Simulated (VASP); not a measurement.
# SiNi (Pmmn) in VASP: further runs

The runs below take SiNi through single point, with PBE.

Program: VASP 6.6.1. These are calculated values, not measurements. Logs are shortened: lines on timing, memory, paths and dates and some standing lists are left out, and cuts for length are marked.

### 1 The cell of the first run

It takes space group Pmmn (No. 59, orthorhombic). The conventional cell has a = 3.055 Å, b = 3.258 Å, c = 4.709 Å, α = 90.00°, β = 90.00°, γ = 90.00°. Within 3.1 Å of Si (site symmetry mm2) lie 6 Ni at 2.35 to 2.40 Å and 6 Si at 2.68 to 3.06 Å. Ni (site symmetry mm2) has 6 Si at 2.35 to 2.40 Å and 6 Ni at 2.68 to 3.06 Å within 3.1 Å.

### 2 Single point, PBE

File INCAR:

```
PREC = Accurate
ENCUT = 690
EDIFF = 1E-6
ISMEAR = 0
SIGMA = 0.1
LREAL = False
LASPH = True
NELM = 120
ALGO = Normal
ISIF = 2
LWAVE = False
LCHARG = True
GGA = PE
LELF = True
LVHAR = True
NBANDS = 30
GGA_COMPAT = False
```

File KPOINTS:

```
Automatic mesh
0
Gamma
  11 8 11
```

File POSCAR:

```
SiNi
1.0
    3.2583147222      0.0000000000      0.0000000000
    0.0000000000      4.7093899546      0.0000000000
    0.0000000000      0.0000000000      3.0552835660
Si Ni
2 2
Direct
    0.5000000000      0.1568172756      0.5000000000
    0.0000000000      0.8431827244      0.0000000000
    0.5000000000      0.6576940233      0.5000000000
    0.0000000000      0.3423059767      0.0000000000
```

Potentials or basis: VASP PAW PBE potentials, release 64 (Si, Ni_sv_GW).

On the command line:

```sh
$ cat potpaw_PBE.64/Si/POTCAR potpaw_PBE.64/Ni_sv_GW/POTCAR > POTCAR
$ mpirun -np 1 vasp_std > vasp.out
```

OUTCAR:

```text
PREC = Accurate
   ENCUT = 690
   EDIFF = 1E-6
   ISMEAR = 0
   LREAL = False
   LASPH = True
   NELM = 120
   ISIF = 2
   GGA = PE

 ion  position               nearest neighbor table
   1  0.500  0.157  0.500-   3 2.35   3 2.36   4 2.40   4 2.40   4 2.40   4 2.40   2 2.68   2 2.68
                             2 2.68   2 2.68
   2  0.000  0.843  0.000-   4 2.35   4 2.36   3 2.40   3 2.40   3 2.40   3 2.40   1 2.68   1 2.68
                             1 2.68   1 2.68
   3  0.500  0.658  0.500-   1 2.35   1 2.36   2 2.40   2 2.40   2 2.40   2 2.40
   4  0.000  0.342  0.000-   2 2.35   2 2.36   1 2.40   1 2.40   1 2.40   1 2.40

  LATTYP: Found a simple orthorhombic cell.
 ALAT       =     3.0552835660
 B/A-ratio  =     1.0664524755
 C/A-ratio  =     1.5413921009

  Lattice vectors:

 A1 = (   0.0000000000,   0.0000000000,   3.0552835660)
 A2 = (   3.2583147222,   0.0000000000,   0.0000000000)
 A3 = (   0.0000000000,   4.7093899546,   0.0000000000)

Analysis of symmetry for initial positions (statically):
=====================================================================
 Subroutine PRICEL returns:
 Original cell was already a primitive cell.

 Routine SETGRP: Setting up the symmetry group for a
 simple orthorhombic supercell.

 Subroutine GETGRP returns: Found  8 space group operations
 (whereof  4 operations were pure point group operations)
 out of a pool of  8 trial point group operations.

The static configuration has the point symmetry C_2v.
 The point group associated with its full space group is D_2h.

Analysis of symmetry for dynamics (positions and initial velocities):
=====================================================================
 Subroutine PRICEL returns:
 Original cell was already a primitive cell.

 Routine SETGRP: Setting up the symmetry group for a
 simple orthorhombic supercell.

 Subroutine GETGRP returns: Found  8 space group operations
 (whereof  4 operations were pure point group operations)
 out of a pool of  8 trial point group operations.

The dynamic configuration has the point symmetry C_2v.
 The point group associated with its full space group is D_2h.

 Subroutine INISYM returns: Found  8 space group operations
 (whereof  4 operations are pure point group operations),
 and found     1 'primitive' translations

----------------------------------------------------------------------------------------

                                     Primitive cell

  volume of cell :      46.8823

  direct lattice vectors                    reciprocal lattice vectors
     3.258314722  0.000000000  0.000000000     0.306907124  0.000000000  0.000000000
[... 82 lines left out ...]
   ISTART =      0    job   : 0-new  1-cont  2-samecut
   ICHARG =      2    charge: 1-file 2-atom 10-const
   ISPIN  =      1    spin polarized calculation?
   LNONCOLLINEAR =      F non collinear calculations
   LSORBIT =      F    spin-orbit coupling
   LASPH  =      T    aspherical Exc in radial PAW
   ENCUT  =  690.0 eV  50.71 Ry    7.12 a.u.   6.98 10.09  6.54*2*pi/ulx,y,z
   NELM   =    120;   NELMIN=  2; NELMDL= -5     # of ELM steps
   EDIFF  = 0.1E-05   stopping-criterion for ELM
   LREAL  =      F    real-space projection
[... 7 lines left out ...]
   TEBEG  =    0.0;   TEEND  =   0.0 temperature during run
   PSTRESS=    0.0 pullay stress
   NELECT =      44.0000    total number of electrons
   NUPDOWN=      -1.0000    fix difference up-down
   EMIN   =  10.00;   EMAX   =-10.00  energy-range for DOS
   EFERMI =   0.00;   METHOD = LEGACY
   ISMEAR =     0;   SIGMA  =   0.10  broadening in eV -4-tet -1-fermi 0-gaus
   EFERMI_NEDOS =   21; number of points for ismear=-14 and -15
   IALGO  =     38    algorithm
   IMIX   =      4    mixing-type and parameters
     AMIX     =   0.40;   BMIX     =  1.00
     AMIX_MAG =   1.60;   BMIX_MAG =  1.00
  volume/ion in A,a.u.               =      11.72        79.09
  Fermi-wavevector in a.u.,A,eV,Ry     =   1.602837  3.028922 34.954537  2.569086
  Thomas-Fermi vector in A             =   2.699595
   LORBIT       =      0    0 simple, 1 ext, 2 COOP (PROOUT), +10 PAW based schemes
   GGA     = PE    functional components
   LHFCALC =     F    Hartree Fock is set to
   AEXX    =    0.0000 exact exchange contribution
   IVDW    =     0    specifies the selected vdW correction
   LEPSILON=     F    determine dielectric tensor
   LRPA    =     F    only Hartree local field effects (RPA)
 non-spin polarized calculation
 Gauss-broadening in eV      SIGMA  =   0.10
  energy-cutoff  :      690.00
  volume of cell :       46.88
 maximum number of plane-waves:      1954
 NGX is ok and might be reduce to    28

 number of electron      43.9999976 magnetization

 Free energy of the ion-electron system (eV)
  ---------------------------------------------------
  ext. energy  EPLUGINS =         0.00000000
  ---------------------------------------------------
  free energy    TOTEN  =       -25.50390365 eV

  energy without entropy =      -25.49749727  energy(sigma->0) =      -25.50070046

 E-fermi :  10.4242     XC(G=0): -12.7044

 val. band max:       10.4156235387   @ k =   0.0000   0.2500   0.1818
 cond. band min:      10.4302607268   @ k =   0.4545   0.3750   0.3636
 fundamental gap:      0.0146371881
 Fermi energy:        10.4241504911

 k-point     1 :       0.0000    0.0000    0.0000
  band No.  band energies     occupation
      1     -93.4956      2.00000
      2     -93.4873      2.00000
      3     -54.0082      2.00000
      4     -53.9836      2.00000
      5     -53.8880      2.00000
      6     -53.8561      2.00000
[... 781 lines left out ...]
     29      18.4847      0.00000
     30      18.7963      0.00000

 [... further k-points ...]
[... 5 lines left out ...]
  --------------------------------------------------------------------------------------
  -------------------------------------------------------------------------------------
  Total       -0.2095808     -0.0758645     -0.2629898      0.0000000      0.0000000      0.0000000
  in kB       -7.1623051     -2.5926256     -8.9875287      0.0000000      0.0000000      0.0000000
  external PRESSURE =      -6.2474865 kB  Pullay stress =       0.0000000 kB

 VOLUME and BASIS-vectors are now :
 -----------------------------------------------------------------------------
  energy-cutoff  :      690.00
  volume of cell :       46.88
      direct lattice vectors                 reciprocal lattice vectors
     3.258314722  0.000000000  0.000000000     0.306907124  0.000000000  0.000000000
     0.000000000  4.709389955  0.000000000     0.000000000  0.212341728  0.000000000
     0.000000000  0.000000000  3.055283566     0.000000000  0.000000000  0.327301862

 POSITION                                       TOTAL-FORCE (eV/Angst)
 -----------------------------------------------------------------------------------
      1.62916      0.73851      1.52764         0.000000      0.008227      0.000000
      0.00000      3.97088      0.00000         0.000000     -0.008227      0.000000
      1.62916      3.09734      1.52764         0.000000      0.000071      0.000000
      0.00000      1.61205      0.00000         0.000000     -0.000071      0.000000
 -----------------------------------------------------------------------------------
    total drift:                                0.000000      0.000000      0.000000

  FREE ENERGIE OF THE ION-ELECTRON SYSTEM (eV)
  ---------------------------------------------------
  free  energy   TOTEN  =       -25.5039036453 eV

  energy  without entropy=      -25.4974972701  energy(sigma->0) =      -25.50070046
```

Wall time 5.8 min (1 thread of Intel Xeon Platinum 8259CL at 2.50GHz (Skylake/Cascade Lake), shared host); peak memory 0.48 GiB.

Results:

| Property | Result |
| --- | --- |
| Free energy | -25.5039 eV |
| Pressure | -0.6 GPa |
| Largest force | 0.008 eV/Å |
| Band gap on the k mesh | zero (bands 22 and 23 overlap by 2.45 eV) |

Forces in eV/Å, atoms in the order of the input:
```
Si   0.000  0.008  0.000
Si   0.000 -0.008  0.000
Ni   0.000  0.000  0.000
Ni   0.000  0.000  0.000
```

Stress tensor (GPa, compression positive):
```
-0.72  0.00  0.00
 0.00 -0.26  0.00
 0.00  0.00 -0.90
```

Spin polarisation is off, so any magnetic state and its effect on volume and gap are missing.

### 3 Single point, PBE

File INCAR:

```
SYSTEM = SiNi
  ALGO = Normal
  EDIFF = 1E-6
  ENCUT = 520
  GGA = PE
  ISIF = 2
  ISMEAR = -1
  LASPH = .TRUE.
  LCHARG = .TRUE.
  LELF = .TRUE.
  LREAL = .FALSE.
  LVHAR = .TRUE.
  LWAVE = .FALSE.
  NBANDS = 22
  NELM = 60
  PREC = Accurate
  SIGMA = 0.15
```

File KPOINTS:

```
k-points
0
G
  14 12 10
  0 0 0
```

File POSCAR:

```
SiNi
1.0
    3.0430483306      0.0000000000      0.0000000000
    0.0000000000      3.2699282445      0.0000000000
    0.0000000000      0.0000000000      4.7133880864
Si Ni
2 2
Direct
    0.5000000000      0.5000000000      0.8431724050
    0.0000000000      0.0000000000      0.1568275950
    0.5000000000      0.5000000000      0.3421081897
    0.0000000000      0.0000000000      0.6578918103
```

Potentials or basis: VASP PAW PBE potentials, release 64 (Si, Ni).

On the command line:

```sh
$ cat potpaw_PBE.64/Si/POTCAR potpaw_PBE.64/Ni/POTCAR > POTCAR
$ mpirun -np 1 vasp_std > vasp.out
```

It took 4 min on 1 thread of AMD EPYC 7R13 (Zen 3), shared host; peak memory 0.36 GiB.

The run converged. Its results:

* Free energy: -23.6547 eV
* Pressure: 0.1 GPa
* Largest force: 0.007 eV/Å
* Band gap on the k mesh: zero (bands 14 and 15 overlap by 2.50 eV)

Forces on the atoms (eV/Å):
```
Si   0.000  0.000  0.004
Si   0.000  0.000 -0.004
Ni   0.000  0.000  0.007
Ni   0.000  0.000 -0.007
```

Stress tensor (GPa, compression positive):
```
0.02 0.00 0.00
0.00 0.05 0.00
0.00 0.00 0.29
```

Levels at points of the mesh, in eV from the Fermi level:
| k point | band 12 | band 13 | band 14 | band 15 | band 16 | band 17 |
| --- | --- | --- | --- | --- | --- | --- |
| (0.00, 0.00, 0.00) | -1.90 | -1.88 | -0.93 | 0.73 | 3.04 | 5.05 |
| (0.50, 0.00, 0.00) | -2.41 | -1.59 | -1.59 | 1.68 | 1.68 | 3.58 |
| (0.00, 0.50, 0.00) | -2.18 | -1.97 | -1.97 | 1.30 | 1.30 | 4.55 |
| (0.50, 0.50, 0.00) | -1.90 | -1.58 | -1.58 | 1.52 | 1.52 | 2.00 |
| (0.00, 0.00, 0.50) | -1.95 | 1.33 | 2.08 | 2.25 | 2.47 | 2.66 |
| (0.50, 0.00, 0.50) | -2.06 | -1.42 | -1.42 | 3.83 | 3.83 | 5.38 |
| (0.00, 0.50, 0.50) | -1.93 | -1.83 | -1.83 | 4.94 | 4.94 | 5.35 |
| (0.50, 0.50, 0.50) | -1.91 | -1.52 | -1.52 | -0.33 | -0.33 | 0.98 |

Spin polarisation is off, so any magnetic state and its effect on volume and gap are missing.

### 4 Single point, PBE

INCAR is that of step 3.

KPOINTS is that of step 3.

File POSCAR:

```
SiNi
1.0
    3.0430483130      0.0000000000      0.0000000000
    0.0000000000      3.2699282349      0.0000000000
    0.0000000000      0.0000000000      4.7133880989
Si Ni
2 2
Direct
    0.5000000000      0.5000000000      0.8431724074
    0.0000000000      0.0000000000      0.1568275926
    0.5000000000      0.5000000000      0.3421081925
    0.0000000000      0.0000000000      0.6578918075
```

On the command line:

```sh
$ cat potpaw_PBE.64/Si/POTCAR potpaw_PBE.64/Ni/POTCAR > POTCAR
$ mpirun -np 1 vasp_std > vasp.out
```

It took 1.8 min on 1 thread of Intel Xeon 6975P-C (Granite Rapids), shared host; peak memory 0.38 GiB.

The run converged. Its results:

- Free energy: -23.6547 eV
- Pressure: 0.1 GPa
- Largest force: 0.007 eV/Å
- Band gap on the k mesh: zero (bands 14 and 15 overlap by 2.50 eV)

Forces on the atoms (eV/Å):
```
Si   0.000  0.000  0.004
Si   0.000  0.000 -0.004
Ni   0.000  0.000  0.007
Ni   0.000  0.000 -0.007
```

Stress tensor (GPa, compression positive):
```
0.02 0.00 0.00
0.00 0.05 0.00
0.00 0.00 0.29
```

Levels at points of the mesh, in eV from the Fermi level:
```
           k point  band 10  band 11  band 12  band 13  band 14  band 15  band 16  band 17  band 18  band 19
(0.00, 0.00, 0.00)    -2.47    -2.24    -1.90    -1.88    -0.93     0.73     3.04     5.05     5.39     6.71
(0.50, 0.00, 0.00)    -2.45    -2.41    -2.41    -1.59    -1.59     1.68     1.68     3.58     3.58     6.22
(0.00, 0.50, 0.00)    -2.56    -2.18    -2.18    -1.97    -1.97     1.30     1.30     4.55     4.55     7.42
(0.50, 0.50, 0.00)    -3.15    -1.90    -1.90    -1.58    -1.58     1.52     1.52     2.00     2.00     3.97
(0.00, 0.00, 0.50)    -2.62    -2.59    -1.95     1.33     2.08     2.25     2.47     2.66     3.64     3.94
(0.50, 0.00, 0.50)    -2.29    -2.06    -2.06    -1.42    -1.42     3.83     3.83     5.38     5.38     5.86
(0.00, 0.50, 0.50)    -2.35    -1.93    -1.93    -1.83    -1.83     4.94     4.94     5.35     5.35     7.09
(0.50, 0.50, 0.50)    -2.62    -1.91    -1.91    -1.52    -1.52    -0.33    -0.33     0.98     0.98     8.25
```

(Part 1 of 2 ends here.)
